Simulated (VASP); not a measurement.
The system is Sc.

```
Sc
1.0
     3.34176    0.00000    0.00000
    -1.67088    2.89405    0.00000
     0.00000    0.00000    5.32551
Sc
2
Direct
  0.66667 0.33333 0.75000
  0.33333 0.66667 0.25000
```

| Item | Value |
| --- | --- |
| Program | VASP 6.6.1 |
| Task | relaxation of cell and atoms |
| Functional | revPBE |
| Potentials or basis | VASP PAW PBE potentials, release 64 (Sc_sv) |
| Cutoff | 650 eV |
| k mesh | 13 × 13 × 7 |
| Occupations | methfessel-paxton, width 0.05 eV |
| Spin | no spin polarisation |

At the start: pressure -0.7 GPa; volume 25.75 Å³/atom.

**Question.** How do energy, volume and symmetry change on relaxing?

**Answer.** Over 13 steps the energy falls by 2.6 meV/atom and the volume is 25.37 Å³/atom (-1.5 %); space group P6_3/mmc (No. 194, to 0.1 Å) before and after.

Step by step:
| step | energy change (eV) | largest force (eV/Å) | pressure (GPa) | volume (Å³) |
| --- | --- | --- | --- | --- |
| 1 | 0.0000 | 0.0000 | -0.71 | 51.50 |
| 2 | -0.0048 | 0.0000 | 0.13 | 50.65 |
| 3 | -0.0049 | 0.0000 | 0.21 | 50.57 |
| 4 | -0.0052 | 0.0000 | 0.00 | 50.76 |
| 5 | -0.0052 | 0.0000 | -0.05 | 50.80 |
| 6 | -0.0053 | 0.0000 | -0.01 | 50.76 |
| 7 | -0.0053 | 0.0000 | -0.01 | 50.75 |
| 8 | -0.0053 | 0.0000 | 0.01 | 50.73 |
| 9 | -0.0053 | 0.0000 | 0.01 | 50.74 |
| 10 | -0.0053 | 0.0000 | 0.01 | 50.74 |
| 11 | -0.0053 | 0.0000 | 0.00 | 50.75 |
| 12 | -0.0052 | 0.0000 | 0.00 | 50.75 |
| 13 | -0.0052 | 0.0000 | 0.00 | 50.75 |

Final structure:
```cif
data_structure
_symmetry_space_group_name_H-M 'P 1'
_symmetry_Int_Tables_number 1
_cell_length_a 3.3485
_cell_length_b 3.3485
_cell_length_c 5.2262
_cell_angle_alpha 90.000
_cell_angle_beta 90.000
_cell_angle_gamma 120.000
_cell_volume 50.75
loop_
_atom_site_label
_atom_site_type_symbol
_atom_site_fract_x
_atom_site_fract_y
_atom_site_fract_z
_atom_site_occupancy
Sc1 Sc 0.66667 0.33333 0.75000 1
Sc2 Sc 0.33333 0.66667 0.25000 1
```

Caveat: the PAW data sets were made with another functional, which shifts forces and pressure a little.

The revPBE cell relaxation behind this (2 atoms in its input) needed 9.9 min (wall time) on one MPI rank of Intel Xeon Platinum 8488C (Sapphire Rapids). The command was `mpirun -np 1 vasp_std > vasp.out`. The host was shared, so the time is rough.
